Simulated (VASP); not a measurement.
Input of a VASP 6.6.1 run:

The input INCAR:

```
SYSTEM = AlAs2
ALGO     = Normal         ! electronic algorithm
EDIFF    = 1E-7           ! SCF threshold, eV
EDIFFG   = -0.04          ! ionic threshold
ENCUT    = 500            ! plane-wave cutoff, eV
GGA      = PE             ! functional
GGA_COMPAT= .FALSE.      
IBRION   = 2              ! ionic algorithm
ISIF     = 3              ! what is computed and relaxed
ISMEAR   = 0              ! smearing method
LASPH    = .TRUE.         ! aspherical terms in the spheres
LCHARG   = .FALSE.        ! write CHGCAR
LREAL    = .FALSE.        ! projectors in reciprocal space
LWAVE    = .FALSE.        ! write WAVECAR
NELM     = 120            ! most SCF steps
NELMIN   = 4            
NSW      = 90             ! ionic steps
PREC     = Accurate       ! precision mode
SIGMA    = 0.1            ! smearing width, eV
```

File KPOINTS:

```
k-points
0
G
  6 6 6
  0 0 0
```

Contents of POSCAR:

```
AlAs2
1.0
    4.3160122986      0.0000000000      0.0000000000
   -2.1580061493      3.7377762937      0.0000000000
    0.0000000000      0.0000000000      3.4073784730
Al As
1 2
Direct
    0.0000000000      0.0000000000      0.0000000000
    0.3333333333      0.6666666667      0.5000000000
    0.6666666667      0.3333333333      0.5000000000
```

Potentials or basis: VASP PAW PBE potentials, release 64 (Al, As).

Command:

```console
$ cat potpaw_PBE.64/Al/POTCAR potpaw_PBE.64/As/POTCAR > POTCAR
$ mpirun -np 1 vasp_std > vasp.out
```

Q: Estimate the relaxed volume.

A: 19.34 Å³/atom.

Q: Estimate the band gap on the k mesh.

A: Zero (an odd number of electrons rules out a gap without spin polarisation).

Final structure:
```
Al As
1.0
     4.72590    0.00000    0.00000
    -2.36295    4.09275    0.00000
     0.00000    0.00000    2.99982
Al As
1 2
Direct
  0.00000 0.00000 0.00000
  0.33333 0.66667 0.50000
  0.66667 0.33333 0.50000
```

Caveat: an odd number of electrons without spin polarisation forces a metal; a magnetic or distorted state may lie lower.

Cost: the PBE cell relaxation behind this (3 atoms in its input) took 3 min of wall time on one MPI rank of Intel Xeon 8481C. The host was shared with other jobs.
